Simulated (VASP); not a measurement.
# NaF (Fm-3m) in VASP: a series of runs

The runs below take NaF through single point, with LDA.

Everything below comes from runs of VASP 6.6.1. Logs are shortened: lines on timing, memory, paths and dates and some standing lists are left out, and cuts for length are marked.

## 1. The cell of the first run

It takes space group Fm-3m (No. 225, cubic). Conventional cell: a = 4.630 Å, b = 4.630 Å, c = 4.630 Å, α = 90.00°, β = 90.00°, γ = 90.00°. Within 3.1 Å of Na (site symmetry m-3m) lie 6 F at 2.31 Å. F (site symmetry m-3m) has 6 Na at 2.31 Å within 3.1 Å.

## 2. Single point, LDA

Input file INCAR:

```
SYSTEM = NaF
ALGO = Normal
EDIFF = 1E-6
ENCUT = 600
GGA = CA
GGA_COMPAT = .FALSE.
ISIF = 2
ISMEAR = 0
LASPH = .TRUE.
LCHARG = .TRUE.
LELF = .TRUE.
LREAL = .FALSE.
LVHAR = .TRUE.
LWAVE = .FALSE.
NBANDS = 14
NELM = 120
PREC = Accurate
SIGMA = 0.1
```

Input file KPOINTS:

```
k-points
0
G
  6 6 6
  0 0 0
```

Input file POSCAR:

```
NaF
1.0
    0.0000000000      2.3150000000      2.3150000000
    2.3150000000      0.0000000000      2.3150000000
    2.3150000000      2.3150000000      0.0000000000
Na F
1 1
Direct
    0.0000000000      0.0000000000      0.0000000000
    0.5000000000      0.5000000000      0.5000000000
```

Potentials or basis: VASP PAW LDA potentials, release 64 (Na_pv, F).

On the command line:

```sh
$ cat potpaw_LDA.64/Na_pv/POTCAR potpaw_LDA.64/F/POTCAR > POTCAR
$ mpirun -np 1 vasp_std > vasp.out
```

OUTCAR:

```text
SYSTEM = NaF
   EDIFF = 1E-6
   ENCUT = 600
   GGA = CA
   ISIF = 2
   ISMEAR = 0
   LASPH = .TRUE.
   LREAL = .FALSE.
   NELM = 120
   PREC = Accurate

 ion  position               nearest neighbor table
   1  0.000  0.000  0.000-   2 2.31   2 2.31   2 2.31   2 2.31   2 2.31   2 2.31
   2  0.500  0.500  0.500-   1 2.31   1 2.31   1 2.31   1 2.31   1 2.31   1 2.31

  LATTYP: Found a face centered cubic cell.
 ALAT       =     4.6300000000

  Lattice vectors:

 A1 = (   0.0000000000,   2.3150000000,   2.3150000000)
 A2 = (   2.3150000000,   0.0000000000,   2.3150000000)
 A3 = (   2.3150000000,   2.3150000000,   0.0000000000)

Analysis of symmetry for initial positions (statically):
=====================================================================
 Subroutine PRICEL returns:
 Original cell was already a primitive cell.

 Routine SETGRP: Setting up the symmetry group for a
 face centered cubic supercell.

 Subroutine GETGRP returns: Found 48 space group operations
 (whereof 48 operations were pure point group operations)
 out of a pool of 48 trial point group operations.

The static configuration has the point symmetry O_h .

Analysis of symmetry for dynamics (positions and initial velocities):
=====================================================================
 Subroutine PRICEL returns:
 Original cell was already a primitive cell.

 Routine SETGRP: Setting up the symmetry group for a
 face centered cubic supercell.

 Subroutine GETGRP returns: Found 48 space group operations
 (whereof 48 operations were pure point group operations)
 out of a pool of 48 trial point group operations.

The dynamic configuration has the point symmetry O_h .

 Subroutine INISYM returns: Found 48 space group operations
 (whereof 48 operations are pure point group operations),
 and found     1 'primitive' translations

----------------------------------------------------------------------------------------

                                     Primitive cell

  volume of cell :      24.8132

  direct lattice vectors                    reciprocal lattice vectors
     0.000000000  2.315000000  2.315000000    -0.215982721  0.215982721  0.215982721
     2.315000000  0.000000000  2.315000000     0.215982721 -0.215982721  0.215982721
     2.315000000  2.315000000  0.000000000     0.215982721  0.215982721 -0.215982721

  length of vectors
     3.273904397  3.273904397  3.273904397     0.374093047  0.374093047  0.374093047

  position of ions in fractional coordinates (direct lattice)
     0.000000000  0.000000000  0.000000000
     0.500000000  0.500000000  0.500000000

  ion indices of the primitive-cell ions
   primitive index   ion index
                 1           1
                 2           2

----------------------------------------------------------------------------------------

 KPOINTS: k-points

Automatic generation of k-mesh.
 Grid dimensions read from file:
 generate k-points for:    6    6    6

 Generating k-lattice:

  Cartesian coordinates                     Fractional coordinates (reciprocal lattice)
    -0.035997120  0.035997120  0.035997120     0.166666667  0.000000000  0.000000000
     0.035997120 -0.035997120  0.035997120     0.000000000  0.166666667  0.000000000
     0.035997120  0.035997120 -0.035997120     0.000000000  0.000000000  0.166666667

  Length of vectors
     0.062348841  0.062348841  0.062348841

  Shift w.r.t. Gamma in fractional coordinates (k-lattice)
     0.000000000  0.000000000  0.000000000

 Subroutine IBZKPT returns following result:
 ===========================================

 Found     16 irreducible k-points:

 Following reciprocal coordinates:
            Coordinates               Weight
  0.000000  0.000000  0.000000      1.000000
  0.166667  0.000000  0.000000      8.000000
  0.333333  0.000000  0.000000      8.000000
  0.500000  0.000000  0.000000      4.000000
  0.166667  0.166667  0.000000      6.000000
  0.333333  0.166667  0.000000     24.000000
[... 8 lines left out ...]
 -0.333333  0.333333  0.166667     24.000000
 -0.333333  0.500000  0.166667     12.000000
   k-points           NKPTS =     16   k-points in BZ     NKDIM =     16   number of bands    NBANDS=     14
   number of dos      NEDOS =    301   number of ions     NIONS =      2
   total plane-waves  NPLWV =  21952
   dimension x,y,z NGX =    28 NGY =   28 NGZ =   28
   dimension x,y,z NGXF=    56 NGYF=   56 NGZF=   56
   ions per type =               1   1
   NGX,Y,Z   is equivalent  to a cutoff of  14.22, 14.22, 14.22 a.u.
   NGXF,Y,Z  is equivalent  to a cutoff of  28.44, 28.44, 28.44 a.u.
 SYSTEM =  NaF
   PREC   = accura    normal or accurate (medium, high low for compatibility)
   ISTART =      0    job   : 0-new  1-cont  2-samecut
   ICHARG =      2    charge: 1-file 2-atom 10-const
   ISPIN  =      1    spin polarized calculation?
   LNONCOLLINEAR =      F non collinear calculations
   LSORBIT =      F    spin-orbit coupling
   LASPH  =      T    aspherical Exc in radial PAW
   ENCUT  =  600.0 eV  44.10 Ry    6.64 a.u.   6.54  6.54  6.54*2*pi/ulx,y,z
   NELM   =    120;   NELMIN=  2; NELMDL= -5     # of ELM steps
   EDIFF  = 0.1E-05   stopping-criterion for ELM
   LREAL  =      F    real-space projection
   EDIFFG = 0.1E-04   stopping-criterion for IOM
   NSW    =      0    number of steps for IOM
   IBRION =     -1    ionic relax: 0-MD 1-quasi-New 2-CG
   NFREE  =      0    steps in history (QN), initial steepest desc. (CG)
   ISIF   =      2    stress and relaxation
   ISYM   =      2    0-nonsym 1-usesym 2-fastsym
   POTIM  = 0.5000    time-step for ionic-motion
   TEBEG  =    0.0;   TEEND  =   0.0 temperature during run
   PSTRESS=    0.0 pullay stress
   NELECT =      14.0000    total number of electrons
   NUPDOWN=      -1.0000    fix difference up-down
   EMIN   =  10.00;   EMAX   =-10.00  energy-range for DOS
   EFERMI =   0.00;   METHOD = LEGACY
   ISMEAR =     0;   SIGMA  =   0.10  broadening in eV -4-tet -1-fermi 0-gaus
   EFERMI_NEDOS =   21; number of points for ismear=-14 and -15
   IALGO  =     38    algorithm
   IMIX   =      4    mixing-type and parameters
     AMIX     =   0.40;   BMIX     =  1.00
     AMIX_MAG =   1.60;   BMIX_MAG =  1.00
  volume/ion in A,a.u.               =      12.41        83.72
  Fermi-wavevector in a.u.,A,eV,Ry     =   1.352768  2.556360 24.898391  1.829980
  Thomas-Fermi vector in A             =   2.480079
   LORBIT       =      0    0 simple, 1 ext, 2 COOP (PROOUT), +10 PAW based schemes
   GGA     = CA    functional components
   LHFCALC =     F    Hartree Fock is set to
   AEXX    =    0.0000 exact exchange contribution
   IVDW    =     0    specifies the selected vdW correction
   LEPSILON=     F    determine dielectric tensor
   LRPA    =     F    only Hartree local field effects (RPA)
 non-spin polarized calculation
 Gauss-broadening in eV      SIGMA  =   0.10
  energy-cutoff  :      600.00
  volume of cell :       24.81
 maximum number of plane-waves:       869
 NGX is ok and might be reduce to    28

 number of electron      13.9999997 magnetization

 Free energy of the ion-electron system (eV)
  ---------------------------------------------------
  ext. energy  EPLUGINS =         0.00000000
  ---------------------------------------------------
  free energy    TOTEN  =        -9.30869362 eV

  energy without entropy =       -9.30869362  energy(sigma->0) =       -9.30869362

 E-fermi :  -1.9662     XC(G=0):  -9.9568

 val. band max:       -2.5036016185   @ k =   0.0000   0.0000   0.0000
 cond. band min:       3.4674433623   @ k =   0.0000   0.0000   0.0000
 fundamental gap:      5.9710449808
 Fermi energy:        -1.9661570098

 k-point     1 :       0.0000    0.0000    0.0000
  band No.  band energies     occupation
      1     -21.2682      2.00000
      2     -21.2544      2.00000
      3     -21.2544      2.00000
      4     -21.2544      2.00000
      5      -2.5036      2.00000
      6      -2.5036      2.00000
      7      -2.5036      2.00000
      8       3.4674      0.00000
      9      16.0516      0.00000
     10      16.0516      0.00000
     11      16.0516      0.00000
     12      18.8677      0.00000
     13      21.0996      0.00000
     14      21.0996      0.00000

 k-point     2 :       0.1667    0.0000    0.0000
  band No.  band energies     occupation
      1     -21.6717      2.00000
      2     -21.2576      2.00000
      3     -21.2576      2.00000
      4     -20.8124      2.00000
      5      -3.0182      2.00000
      6      -2.5714      2.00000
      7      -2.5714      2.00000
      8       4.4079      0.00000
      9      13.5659      0.00000
     10      16.4555      0.00000
     11      16.4555      0.00000
     12      20.2462      0.00000
     13      20.2462      0.00000
     14      21.3087      0.00000

 k-point     3 :       0.3333    0.0000    0.0000
  band No.  band energies     occupation
      1     -21.9508      2.00000
      2     -21.2642      2.00000
      3     -21.2642      2.00000
      4     -20.4548      2.00000
      5      -3.8288      2.00000
      6      -2.7044      2.00000
      7      -2.7044      2.00000
      8       6.3825      0.00000
      9      11.0790      0.00000
     10      17.0812      0.00000
     11      17.0812      0.00000
     12      19.7589      0.00000
     13      19.7589      0.00000
     14      21.1445      0.00000
[... 188 lines left out ...]
 k-point    15 :      -0.3333    0.3333    0.1667
  band No.  band energies     occupation
      1     -21.7806      2.00000
      2     -21.3359      2.00000
      3     -21.3092      2.00000
      4     -20.5361      2.00000
      5      -3.6911      2.00000
      6      -3.2660      2.00000
      7      -2.9344      2.00000
      8       9.5118      0.00000
      9      10.0231      0.00000
     10      13.2780      0.00000
     11      15.1410      0.00000
     12      19.7471      0.00000
     13      20.4217      0.00000
     14      25.0621      0.00000

 k-point    16 :      -0.3333    0.5000    0.1667
  band No.  band energies     occupation
      1     -21.5842      2.00000
      2     -21.3821      2.00000
      3     -21.3349      2.00000
      4     -20.6909      2.00000
      5      -3.6341      2.00000
      6      -3.1808      2.00000
      7      -3.0584      2.00000
      8      10.2879      0.00000
      9      10.3297      0.00000
     10      11.7404      0.00000
     11      14.8609      0.00000
     12      18.5440      0.00000
     13      23.1515      0.00000
     14      23.1981      0.00000

------------------------ aborting loop because EDIFF is reached ----------------------------------------

  FORCE on cell =-STRESS in cart. coord.  units (eV):
  Direction    XX          YY          ZZ          XY          YZ          ZX
  --------------------------------------------------------------------------------------
  -------------------------------------------------------------------------------------
  Total       -0.6847943     -0.6847943     -0.6847943     -0.0000000     -0.0000000      0.0000000
  in kB      -44.2168439    -44.2168439    -44.2168439     -0.0000000     -0.0000000      0.0000000
  external PRESSURE =     -44.2168439 kB  Pullay stress =       0.0000000 kB

 VOLUME and BASIS-vectors are now :
 -----------------------------------------------------------------------------
  energy-cutoff  :      600.00
  volume of cell :       24.81
      direct lattice vectors                 reciprocal lattice vectors
     0.000000000  2.315000000  2.315000000    -0.215982721  0.215982721  0.215982721
     2.315000000  0.000000000  2.315000000     0.215982721 -0.215982721  0.215982721
     2.315000000  2.315000000  0.000000000     0.215982721  0.215982721 -0.215982721

 POSITION                                       TOTAL-FORCE (eV/Angst)
 -----------------------------------------------------------------------------------
      0.00000      0.00000      0.00000        -0.000000      0.000000     -0.000000
      2.31500      2.31500      2.31500         0.000000     -0.000000      0.000000
 -----------------------------------------------------------------------------------
    total drift:                                0.000000      0.000000      0.000000

  FREE ENERGIE OF THE ION-ELECTRON SYSTEM (eV)
  ---------------------------------------------------
  free  energy   TOTEN  =        -9.3086936210 eV

  energy  without entropy=       -9.3086936210  energy(sigma->0) =       -9.30869362
```

Run time: 7.9 s. Hardware: 1 thread of Intel Xeon (Emerald Rapids), shared host; peak memory 0.13 GiB.

Results:

```yaml
Free_energy: -9.3087 eV
Pressure: -4.4 GPa
Band_gap_on_the_k_mesh: 5.97 eV
```

Levels at points of the mesh, in eV from the valence-band top:
```csv
k point,band 3,band 4,band 5,band 6,band 7,band 8,band 9,band 10,band 11,band 12
"(0.00, 0.00, 0.00)",-18.75,-18.75,0.00,0.00,0.00,5.97,18.56,18.56,18.56,21.37
"(0.50, 0.00, 0.00)",-18.76,-17.81,-1.67,-0.27,-0.27,10.40,12.12,19.70,19.70,22.49
"(0.50, 0.50, 0.00)",-18.81,-18.49,-1.33,-0.42,-0.42,12.77,12.85,13.27,19.35,19.35
```

Caveat: the cell stands under tension.

## 3. Single point, LDA

This run uses another cell than the first one, of 11.41 Å³/atom.

Input file INCAR:

```
SYSTEM = NaF
PREC = Accurate ; ENCUT = 600
EDIFF = 1E-6 ; ISMEAR = 0
SIGMA = 0.02 ; LREAL = .FALSE.
LASPH = .TRUE. ; NELM = 120
ALGO = Normal ; ISIF = 2
LWAVE = .FALSE. ; LCHARG = .TRUE.
LELF = .TRUE. ; LVHAR = .TRUE.
NBANDS = 14 ; GGA_COMPAT = .FALSE.
```

Input file KPOINTS:

```
Automatic mesh
0
G
  10 10 10
  0 0 0
```

Input file POSCAR:

```
NaF
1.0
    0.0000000000      2.2511314935      2.2511314935
    2.2511314935      0.0000000000      2.2511314935
    2.2511314935      2.2511314935      0.0000000000
Na F
1 1
Direct
    0.0000000000      0.0000000000      0.0000000000
    0.5000000000      0.5000000000      0.5000000000
```

Potentials or basis: VASP PAW LDA potentials, release 64 (Na_pv, F).

On the command line:

```sh
$ cat potpaw_LDA.64/Na_pv/POTCAR potpaw_LDA.64/F/POTCAR > POTCAR
$ mpirun -np 1 vasp_std > vasp.out
```

Wall time 10 s (1 thread of Intel Xeon 8481C, shared host); peak memory 0.14 GiB.

Results (log left out):

| Property | Result |
| --- | --- |
| Free energy | -9.3345 eV |
| Pressure | -0.1 GPa |
| Band gap on the k mesh | 6.44 eV |

Levels at points of the mesh, in eV from the valence-band top:
| k point | band 3 | band 4 | band 5 | band 6 | band 7 | band 8 | band 9 | band 10 | band 11 | band 12 |
| --- | --- | --- | --- | --- | --- | --- | --- | --- | --- | --- |
| (0.00, 0.00, 0.00) | -18.52 | -18.52 | 0.00 | 0.00 | 0.00 | 6.44 | 19.13 | 19.13 | 19.13 | 22.13 |
| (0.50, 0.00, 0.00) | -18.53 | -17.60 | -1.87 | -0.32 | -0.32 | 10.92 | 12.83 | 20.61 | 20.61 | 23.49 |
| (0.50, 0.50, 0.00) | -18.59 | -18.58 | -1.47 | -0.46 | -0.46 | 13.11 | 13.47 | 14.11 | 20.46 | 20.46 |

A k mesh can miss the band edges.

## 4. Single point, LDA

This run uses another cell than the first one, of 11.41 Å³/atom.

Input file INCAR:

```
ALGO = Normal
EDIFF = 1E-6
ENCUT = 600
GGA_COMPAT = F
ISIF = 2
ISMEAR = 0
LASPH = T
LCHARG = F
LREAL = F
LWAVE = F
NBANDS = 14
NELM = 120
PREC = Accurate
SIGMA = 0.02
```

Input file KPOINTS:

```
k-points
0
Gamma
  8 8 8
```

POSCAR is that of step 3.

On the command line:

```sh
$ cat potpaw_LDA.64/Na_pv/POTCAR potpaw_LDA.64/F/POTCAR > POTCAR
$ mpirun -np 1 vasp_std > vasp.out
```

Wall time 11 s (1 thread of Intel Xeon 8481C, shared host); peak memory 0.14 GiB.

The run converged. Its results:

| Property | Result |
| --- | --- |
| Free energy | -9.3345 eV |
| Pressure | -0.1 GPa |
| Band gap on the k mesh | 6.44 eV |

Levels at points of the mesh, in eV from the valence-band top:
```csv
k point,band 5,band 6,band 7,band 8,band 9,band 10
"(0.00, 0.00, 0.00)",0.00,0.00,0.00,6.44,19.13,19.13
"(0.50, 0.00, 0.00)",-1.87,-0.32,-0.32,10.92,12.83,20.61
"(0.50, 0.50, 0.00)",-1.47,-0.46,-0.46,13.11,13.47,14.11
```

## 5. The runs side by side

| cell | k mesh | smearing | gap on the mesh (eV) | pressure (GPa) |
| --- | --- | --- | --- | --- |
| a = 3.274 Å, angles 60.0°, 2 atoms | 6 × 6 × 6 | gaussian 0.1 eV | 5.97 | -4.4 |
| a = 3.184 Å, angles 60.0°, 2 atoms | 10 × 10 × 10 | gaussian 0.02 eV | 6.44 | -0.1 |
| a = 3.184 Å, angles 60.0°, 2 atoms | 8 × 8 × 8 | gaussian 0.02 eV | 6.44 | -0.1 |

Alike in all rows: task single point; level LDA; potentials or basis VASP PAW LDA potentials, release 64 (Na_pv, F); no spin polarisation; cutoff (eV) 600.

Caveats: the cell stands under tension (at least some runs).

Total energies depend on the potentials used, so only differences within one code and one set of settings carry meaning.
